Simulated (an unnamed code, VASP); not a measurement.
**SnBiO2: VASP beside the unnamed code**

```xyz
8
Lattice="3.2749 0.0035 -0.0001 -0.0048 4.0709 0.0044 0.0005 -0.0133 11.7909" Properties=species:S:1:pos:R:3 pbc="T T T"
Sn    1.6345    2.4634    2.9503
Sn    1.6349    2.4565    8.8460
Bi    0.0000    0.1921    5.8955
Bi   -0.0051    4.2695    0.0048
O    -0.0019    1.7168    4.3197
O     3.2733    1.7135   10.2150
O    -0.0019    1.7197    1.5794
O     3.2734    1.7165    7.4749
```

Change from the starting cell: cell x2, atoms moved at random (sigma 0.05 Å) and cell strained at random (1.5 %), then relaxed without symmetry.

Alike in both runs: functional PBE; k mesh 6 × 6 × 2; occupations gaussian, width 0.2 eV; no spin polarisation.

The unnamed code relaxed the structure, and its values are those at the end. VASP's run is a single point on that final structure, the one shown.

|  | VASP | unnamed code |
| --- | --- | --- |
| version | VASP 6.6.1 | unnamed code |
| potentials or method | VASP PAW PBE potentials, release 64 (Sn_d, Bi_d, O), cutoff 520 eV | scalar-relativistic, plane waves, PAW |
| valence electrons in the cell | 82 | 82 |

|  | VASP | unnamed code | unnamed code less VASP |
| --- | --- | --- | --- |
| gap on the k mesh at the Fermi level (eV) | none | none | - |
| pressure (GPa) | 0.1 | 0.0 | -0.10 |
| rms of the force components (eV/Å) | 0.022 | 0.002 | -0.0203 |

A gap of «none» marks a metal or a gap that the smearing closes.

Spin-orbit coupling is off throughout.

Time and hardware:

- unnamed code: 5.1 min of wall time on 1 thread of an Intel Xeon 6975P-C (Granite Rapids), started by `dft run input.yaml --threads 1 --pin off --max-ram 2560MiB --backend cpu --events-out ev --progress --plain --runs-dir out`.

Each time is that of a single run on a shared host, so it is rough. The unnamed code's time covers its whole relaxation, of 19 steps. The unnamed code was a development build. These times show the scale of the cost.
